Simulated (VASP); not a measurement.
# BP (R3m) in VASP: further runs, part 2 of 2

VASP 6.6.1.

## (4) Single point, PBE (epitaxial 111 strain +3.0%)

Contents of INCAR:

```
ALGO = Normal
EDIFF = 1E-6
ENCUT = 520
GGA = PE
ISIF = 2
ISMEAR = -1
LASPH = True
LCHARG = False
LREAL = False
LWAVE = False
NBANDS = 11
NELM = 100
PREC = Accurate
SIGMA = 0.02
```

Contents of KPOINTS:

```
k-points
0
Gamma
  10 10 10
```

Contents of POSCAR:

```
BP
1.0
   -0.0529273656      2.2834377734      2.2834377734
    2.2834377734     -0.0529273656      2.2834377734
    2.2834377734      2.2834377734     -0.0529273656
B P
1 1
Direct
   -0.0007681700     -0.0007681700     -0.0007681700
    0.2507681700      0.2507681700      0.2507681700
```

Potentials or basis: VASP PAW PBE potentials, release 64 (B, P).

Started as:

```bash
cat potpaw_PBE.64/B/POTCAR potpaw_PBE.64/P/POTCAR > POTCAR
mpirun -np 1 vasp_std > vasp.out
```

OUTCAR:

```text
EDIFF = 1E-6
   ENCUT = 520
   GGA = PE
   ISIF = 2
   ISMEAR = -1
   LASPH = True
   LREAL = False
   NELM = 100
   PREC = Accurate

 ion  position               nearest neighbor table
   1  0.999  0.999  0.999-   2 1.97   2 2.01   2 2.01   2 2.01
   2  0.251  0.251  0.251-   1 1.97   1 2.01   1 2.01   1 2.01

  LATTYP: Found a trigonal (rhomboedric) cell.
 ALAT       =     3.2297023758
 COS(alpha) =     0.4766931387

  Lattice vectors:

 A1 = (  -0.0529273656,   2.2834377734,   2.2834377734)
 A2 = (   2.2834377734,  -0.0529273656,   2.2834377734)
 A3 = (   2.2834377734,   2.2834377734,  -0.0529273656)

Analysis of symmetry for initial positions (statically):
=====================================================================
 Subroutine PRICEL returns:
 Original cell was already a primitive cell.

 Routine SETGRP: Setting up the symmetry group for a
 trigonal (rhombohedral) supercell.

 Subroutine GETGRP returns: Found  6 space group operations
 (whereof  6 operations were pure point group operations)
 out of a pool of 12 trial point group operations.

The static configuration has the point symmetry C_3v.

Analysis of symmetry for dynamics (positions and initial velocities):
=====================================================================
 Subroutine PRICEL returns:
 Original cell was already a primitive cell.

 Routine SETGRP: Setting up the symmetry group for a
 trigonal (rhombohedral) supercell.

 Subroutine GETGRP returns: Found  6 space group operations
 (whereof  6 operations were pure point group operations)
 out of a pool of 12 trial point group operations.

The dynamic configuration has the point symmetry C_3v.

 Subroutine INISYM returns: Found  6 space group operations
 (whereof  6 operations are pure point group operations),
 and found     1 'primitive' translations

[... 119 lines left out ...]
   GGA     = PE    functional components
   LHFCALC =     F    Hartree Fock is set to
   AEXX    =    0.0000 exact exchange contribution
   IVDW    =     0    specifies the selected vdW correction
   LEPSILON=     F    determine dielectric tensor
   LRPA    =     F    only Hartree local field effects (RPA)
 non-spin polarized calculation
  energy-cutoff  :      520.00
  volume of cell :       24.64
 maximum number of plane-waves:       674
   NGX = 13   NGY = 13   NGZ = 13

 number of electron       8.0000000 magnetization

 Free energy of the ion-electron system (eV)
  ---------------------------------------------------
  ext. energy  EPLUGINS =         0.00000000
  ---------------------------------------------------
  free energy    TOTEN  =       -12.88444588 eV

  energy without entropy =      -12.88444588  energy(sigma->0) =      -12.88444588

 E-fermi :   7.3583     XC(G=0): -10.6798

 val. band max:        6.9458517450   @ k =   0.0000   0.0000   0.0000
 cond. band min:       8.0870910597   @ k =   0.4000   0.4000  -0.0000
 fundamental gap:      1.1412393147
 Fermi energy:         7.3583200475

 k-point     1 :       0.0000    0.0000    0.0000
  band No.  band energies     occupation
      1      -8.1809      2.00000
      2       6.7473      2.00000
      3       6.7473      2.00000
      4       6.9459      2.00000
      5       9.9577      0.00000
      6       9.9577      0.00000
      7      10.4384      0.00000
      8      13.4899      0.00000
      9      18.0075      0.00000
     10      18.8066      0.00000
     11      18.8066      0.00000
[... 309 lines left out ...]
 k-point    24 :       0.4000    0.3000   -0.0000
  band No.  band energies     occupation
      1      -5.3850      2.00000
      2       0.7356      2.00000
      3       2.8688      2.00000
      4       3.6362      2.00000
      5       8.7233      0.00000
      6      10.3617      0.00000
      7      15.7859      0.00000
      8      16.0815      0.00000
      9      20.1850      0.00000
     10      21.8322      0.00000
     11      23.1341      0.00000

 [... further k-points ...]

------------------------ aborting loop because EDIFF is reached ----------------------------------------

  FORCE on cell =-STRESS in cart. coord.  units (eV):
  Direction    XX          YY          ZZ          XY          YZ          ZX
  --------------------------------------------------------------------------------------
  -------------------------------------------------------------------------------------
  Total       -1.0621794     -1.0621794     -1.0621794      0.6041590      0.6041590      0.6041590
  in kB      -69.0669765    -69.0669765    -69.0669765     39.2847322     39.2847322     39.2847322
  external PRESSURE =     -69.0669765 kB  Pullay stress =       0.0000000 kB

 VOLUME and BASIS-vectors are now :
 -----------------------------------------------------------------------------
  energy-cutoff  :      520.00
  volume of cell :       24.64
      direct lattice vectors                 reciprocal lattice vectors
    -0.052927366  2.283437773  2.283437773    -0.211498342  0.216516947  0.216516947
     2.283437773 -0.052927366  2.283437773     0.216516947 -0.211498342  0.216516947
     2.283437773  2.283437773 -0.052927366     0.216516947  0.216516947 -0.211498342

 POSITION                                       TOTAL-FORCE (eV/Angst)
 -----------------------------------------------------------------------------------
      4.51048      4.51048      4.51048        -0.014597     -0.014597     -0.014597
      1.13195      1.13195      1.13195         0.014597      0.014597      0.014597
 -----------------------------------------------------------------------------------
    total drift:                               -0.000039     -0.000039     -0.000039

  FREE ENERGIE OF THE ION-ELECTRON SYSTEM (eV)
  ---------------------------------------------------
  free  energy   TOTEN  =       -12.8844458842 eV

  energy  without entropy=      -12.8844458842  energy(sigma->0) =      -12.88444588
```

OSZICAR:

```text
N       E                     dE             d eps       ncg     rms          rms(c)
DAV:   1     0.916499480481E+01    0.91650E+01   -0.38964E+03  2552   0.650E+02
DAV:   2    -0.128591010357E+02   -0.22024E+02   -0.20962E+02  3364   0.106E+02
DAV:   3    -0.134847366860E+02   -0.62564E+00   -0.62429E+00  3223   0.159E+01
DAV:   4    -0.134872429140E+02   -0.25062E-02   -0.25060E-02  2875   0.119E+00
DAV:   5    -0.134872570717E+02   -0.14158E-04   -0.14158E-04  3193   0.896E-02    0.668E+00
DAV:   6    -0.129671015637E+02    0.52016E+00   -0.12507E+00  2912   0.468E+00    0.360E+00
DAV:   7    -0.128910591014E+02    0.76042E-01   -0.18723E-01  3133   0.217E+00    0.127E+00
DAV:   8    -0.128839063933E+02    0.71527E-02   -0.24878E-02  3046   0.889E-01    0.178E-01
DAV:   9    -0.128842462544E+02   -0.33986E-03   -0.76938E-04  2990   0.181E-01    0.103E-01
DAV:  10    -0.128844339680E+02   -0.18771E-03   -0.24715E-04  2876   0.984E-02    0.248E-02
DAV:  11    -0.128844444195E+02   -0.10452E-04   -0.10313E-05  3345   0.219E-02    0.260E-02
DAV:  12    -0.128844458764E+02   -0.14569E-05   -0.32276E-06  2849   0.997E-03    0.528E-03
DAV:  13    -0.128844458842E+02   -0.77740E-08   -0.13879E-07  1531   0.242E-03
   1 F= -.12884446E+02 E0= -.12884446E+02  d E =-.955902E-12
```

stdout:

```text
POSCAR found type information on POSCAR B P
 POSCAR found :  2 types and       2 ions
 scaLAPACK will be used
 LDA part: xc-table for (Slater+PW92), standard interpolation
 POSCAR, INCAR and KPOINTS ok, starting setup
 FFT: planning ... GRIDC
 FFT: planning ... GRID_SOFT
 FFT: planning ... GRID
 WAVECAR not read
 entering main loop
```

Wall time 21 s (1 thread of Intel Xeon 8259CL, shared host); peak memory 0.15 GiB.

Results:

```yaml
Free_energy: -12.8844 eV
Pressure: -6.9 GPa
Largest_force: 0.025 eV/Å
Band_gap_on_the_k_mesh: 1.14 eV (least direct gap 3.01 eV)
```

Forces on the atoms (eV/Å):
```
B   -0.015 -0.015 -0.015
P    0.015  0.015  0.015
```

Levels at points of the mesh, in eV from the valence-band top:
```tsv
k point	band 1	band 2	band 3	band 4	band 5	band 6	band 7	band 8	band 9
(0.00, 0.00, 0.00)	-15.13	-0.20	-0.20	0.00	3.01	3.01	3.49	6.54	11.06
(0.50, 0.00, 0.00)	-12.09	-8.80	-1.77	-1.71	3.47	4.44	4.81	9.88	13.73
(0.50, 0.50, 0.00)	-10.55	-8.44	-4.23	-3.87	1.17	1.72	11.35	11.55	14.51
(0.50, 0.50, 0.50)	-11.73	-8.77	-2.05	-2.05	2.88	4.37	4.37	9.56	14.25
```

Caveat: the cell differs from its parent crystal (epitaxial 111 strain +3.0%); the cell stands under tension.

## (5) Single point, PBE (epitaxial 111 strain +4.0%)

Contents of INCAR:

```
SYSTEM = BP
PREC = Accurate ; ENCUT = 520
EDIFF = 1E-7 ; ISMEAR = -1
SIGMA = 0.02 ; LREAL = .False.
LASPH = .True. ; NELM = 60
ALGO = Normal ; ISIF = 2
LWAVE = .False. ; LCHARG = .True.
GGA = PE ; LELF = .True.
LVHAR = .True. ; NBANDS = 11
```

Contents of KPOINTS:

```
regular mesh
0
Gamma
  10 10 10
  0 0 0
```

Contents of POSCAR:

```
BP
1.0
   -0.0703277357      2.2887205599      2.2887205599
    2.2887205599     -0.0703277357      2.2887205599
    2.2887205599      2.2887205599     -0.0703277357
B P
1 1
Direct
   -0.0009668948     -0.0009668948     -0.0009668948
    0.2509668948      0.2509668948      0.2509668948
```

Started as:

```bash
cat potpaw_PBE.64/B/POTCAR potpaw_PBE.64/P/POTCAR > POTCAR
mpirun -np 1 vasp_std > vasp.out
```

Run time: 28 s. Hardware: 1 thread of Intel Xeon 8259CL, shared host; peak memory 0.15 GiB.

It converged, with:

* Free energy: -12.8470 eV
* Pressure: -9.1 GPa
* Largest force: 0.033 eV/Å
* Band gap on the k mesh: 1.12 eV (least direct gap 2.91 eV)

Forces on the atoms (eV/Å):
```
B   -0.019 -0.019 -0.019
P    0.019  0.019  0.019
```

Stress tensor (GPa, compression positive):
```
-9.10  5.01  5.01
 5.01 -9.10  5.01
 5.01  5.01 -9.10
```

Levels at points of the mesh, in eV from the valence-band top:
```tsv
k point	band 1	band 2	band 3	band 4	band 5	band 6	band 7	band 8
(0.00, 0.00, 0.00)	-15.00	-0.23	-0.23	0.00	2.91	2.91	3.49	6.35
(0.50, 0.00, 0.00)	-12.05	-8.69	-1.74	-1.68	3.38	4.37	4.87	9.82
(0.50, 0.50, 0.00)	-10.51	-8.37	-4.23	-3.77	1.12	1.78	11.10	11.37
(0.50, 0.50, 0.50)	-11.58	-8.67	-2.11	-2.11	2.62	4.29	4.29	9.41
```

Caveat: the cell differs from its parent crystal (epitaxial 111 strain +4.0%); the cell stands under tension. A k mesh can miss the band edges.

## (6) Overview

| cell | gap on the mesh (eV) | pressure (GPa) | largest force (eV/Å) |
| --- | --- | --- | --- |
| a = 3.215 Å, angles 60.5°, 2 atoms | 1.20 | -1.9 | 0.01 |
| a = 3.222 Å, angles 61.0°, 2 atoms | 1.17 | -4.5 | 0.02 |
| a = 3.230 Å, angles 61.5°, 2 atoms | 1.14 | -6.9 | 0.03 |
| a = 3.238 Å, angles 62.0°, 2 atoms | 1.12 | -9.1 | 0.03 |

Alike in all rows: task single point; level PBE; potentials or basis VASP PAW PBE potentials, release 64 (B, P); no spin polarisation; k mesh 10 × 10 × 10; cutoff (eV) 520; smearing fermi-dirac 0.02 eV.

Caveats: the cell stands under tension (at least some runs).

Absolute energies hang on the potentials; compare differences alone.
